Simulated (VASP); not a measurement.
Wanted: the native input for a VASP 6.6.1 run.

```
Task                   : relaxation of cell and atoms
Functional             : PBE
Potentials or basis    : VASP PAW PBE potentials, release 64 (V_sv, Si, N)
Cutoff                 : 600 eV
k mesh                 : 6 × 6 × 4
Occupations            : gaussian, width 0.1 eV
Spin                   : no spin polarisation
Dipole correction      : no
Further INCAR settings : ALGO = Normal; EDIFF = 1e-06; IBRION = 2; EDIFFG = -0.04; NSW = 90; ISIF = 3
```

The structure of V2SiN2 lies in POSCAR:

```
V2SiN2
1.0
    3.7260419966     -2.0813078610      0.0000000000
    3.7260419966      2.0813078610      0.0000000000
   -0.9480688683      0.0000000000      7.0757311951
V Si N
4 2 4
Direct
    0.2810600557      0.1799574151      0.6565642583
    0.4427551131      0.3525322786      0.1491914650
    0.8200425849      0.7189399443      0.3434357417
    0.6474677214      0.5572448869      0.8508085350
    0.0940409915      0.0406860997      0.2357055199
    0.9593139003      0.9059590085      0.7642944801
    0.3258641531      0.2437493554      0.3913155055
    0.1794341772      0.5052869935      0.8977789080
    0.7562506446      0.6741358469      0.6086844945
    0.4947130065      0.8205658228      0.1022210920
```

These files were run (other wordings do the same):

INCAR

```
ALGO     = Normal         # electronic algorithm
EDIFF    = 1E-6           # SCF threshold, eV
EDIFFG   = -0.04          # ionic threshold
ENCUT    = 600            # plane-wave cutoff, eV
GGA      = PE             # functional
IBRION   = 2              # ionic algorithm
ISIF     = 3              # what is computed and relaxed
ISMEAR   = 0              # smearing method
LASPH    = True           # aspherical terms in the spheres
LCHARG   = False          # write CHGCAR
LREAL    = False          # projectors in reciprocal space
LWAVE    = False          # write WAVECAR
NELM     = 60             # most SCF steps
NSW      = 90             # ionic steps
PREC     = Accurate       # precision mode
SIGMA    = 0.1            # smearing width, eV
```

KPOINTS

```
k-points
0
Gamma
  6 6 4
```

Potentials or basis: VASP PAW PBE potentials, release 64 (V_sv, Si, N).

Launch:

```sh
$ cat potpaw_PBE.64/V_sv/POTCAR potpaw_PBE.64/Si/POTCAR potpaw_PBE.64/N/POTCAR > POTCAR
$ mpirun -np 1 vasp_std > vasp.out
```

Results of the run:

The relaxed volume is 11.00 Å³/atom. The relaxed cell is a = 4.269 Å, b = 4.269 Å, c = 7.146 Å, α = 96.67°, β = 96.67°, γ = 58.41°, the space group after relaxing (to 0.1 Å) is C2 (No. 5) and the energy gained by relaxing is 0.1 meV/atom. The ionic steps are 3 and the pressure after relaxing is -0.2 GPa. The largest force after relaxing is 0.026 eV/Å. The band gap on the k mesh is zero (bands 40 and 41 overlap by 0.26 eV).

Caveat: the run has no spin polarisation.

Wall time 15 min on 1 thread of AMD EPYC 7R43 64-Core Processor (Zen 3), with other jobs on the host, peak memory 0.41 GiB.
